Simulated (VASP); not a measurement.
Runs of VASP 6.6.1 on Cu3O2. The structure is that of space group I4/mmm (No. 139), or close to it. The cells are those of the table. 

| level | potentials or basis | U | cell | k mesh | cutoff (eV) | gap on the mesh (eV) | pressure (GPa) |
| --- | --- | --- | --- | --- | --- | --- | --- |
| PBE+U | VASP PAW PBE potentials, release 64 (Cu, O) | Cu d U = 8.0 eV | a = 4.656 Å, angles 128.5, 128.5, 75.8°, 5 atoms | 9 × 9 × 9 | 520 | none | (a) |
| PBE | VASP PAW PBE potentials, release 64 (Cu_sv_GW, O) | - | a = 4.579 Å, angles 129.4, 129.4, 74.3°, 5 atoms | 9 × 9 × 9 | 820 | none | 9.2 |
| PBEsol | VASP PAW PBE potentials, release 64 (Cu_sv_GW, O_h) | - | a = 4.656 Å, angles 128.5, 128.5, 75.8°, 5 atoms | 8 × 8 × 8 | 1340 | none | -6.2 |
| r2SCAN | VASP PAW PBE potentials, release 64 (Cu, O) | - | a = 4.656 Å, angles 128.5, 128.5, 75.8°, 5 atoms | 9 × 9 × 9 | 520 | none | -3.7 |
| PBE+U | VASP PAW PBE potentials, release 64 (Cu, O) | Cu d U = 1.0 eV | a = 4.656 Å, angles 128.5, 128.5, 75.8°, 5 atoms | 9 × 9 × 9 | 520 | none | (b) |

Alike in all rows: task single point; no spin polarisation; smearing fermi-dirac 0.05 eV.

**Question.** Fill in the values left out.

**Answer.** (a) -2.1; (b) 1.1.

Caveats: U without spin polarisation on a metal has little footing (at least some runs); the cell stands under tension (at least some runs); the PAW data sets were made with another functional, which shifts forces and pressure a little (at least some runs); the cell stands under pressure (at least some runs).

A gap of «none» marks levels without a gap at the run's occupations.

The runs don't all hold the same shells in valence.

Wall time of the runs with 5 atoms in the input: PBE+U single point (2 runs), 2.3 to 2.6 min each; r2SCAN single point, 11 min; PBEsol single point, 12 min; PBE single point, 14 min. They ran on one MPI rank of various AMD EPYC and Intel Xeon processors. Launch command: `mpirun -np 1 vasp_std > vasp.out`. The times give a sense of scale, and aren't a controlled comparison. The hosts were shared with other jobs.
